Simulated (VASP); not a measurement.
A run of VASP 6.6.1:

POSCAR

```
CaSe
1.0
    5.0055966716      0.0000000000      0.0000000000
   -2.5027983358      4.3349738787      0.0000000000
    0.0000000000      0.0000000000      6.0226255826
Ca Se
2 2
Direct
    0.3333333333      0.6666666667     -0.0625000000
    0.6666666667      0.3333333333      0.4375000000
    0.3333333333      0.6666666667      0.4375000000
    0.6666666667      0.3333333333      0.9375000000
```

The input INCAR.step1:

```
  PREC = Accurate
  ENCUT = 520
  ISMEAR = 0
  SIGMA = 0.01
  LREAL = False
  LASPH = True
  NELM = 100
  NBANDS = 24
  GGA = PE
  ALGO = Normal
  EDIFF = 1E-4
  LWAVE = True
  LCHARG = False
```

File INCAR.step2:

```
  PREC = Accurate
  ENCUT = 520
  EDIFF = 1E-6
  ISMEAR = 0
  SIGMA = 0.01
  LREAL = False
  LASPH = True
  NELM = 100
  ALGO = Normal
  ISIF = 2
  LWAVE = False
  LCHARG = False
  METAGGA = R2SCAN
  LMIXTAU = True
  NBANDS = 24
  ISTART = 1
```

The input KPOINTS:

```
Automatic mesh
0
Gamma
  6 6 4
```

Potentials or basis: VASP PAW PBE potentials, release 64 (Ca_sv, Se).

Command:

```bash
$ cat potpaw_PBE.64/Ca_sv/POTCAR potpaw_PBE.64/Se/POTCAR > POTCAR
$ cp INCAR.step1 INCAR
$ mpirun -np 1 vasp_std > vasp.out
$ cp INCAR.step2 INCAR
$ mpirun -np 1 vasp_std > vasp.out
```

Hardware: 1 thread of AMD EPYC 9R45 96-Core Processor (Zen 5) (shared host).

How long does it take, and how much memory?

Wall time 3.2 min on 1 thread of AMD EPYC 9R45 96-Core Processor (Zen 5), on a shared host, peak memory 0.28 GiB. Counts: k points 21.
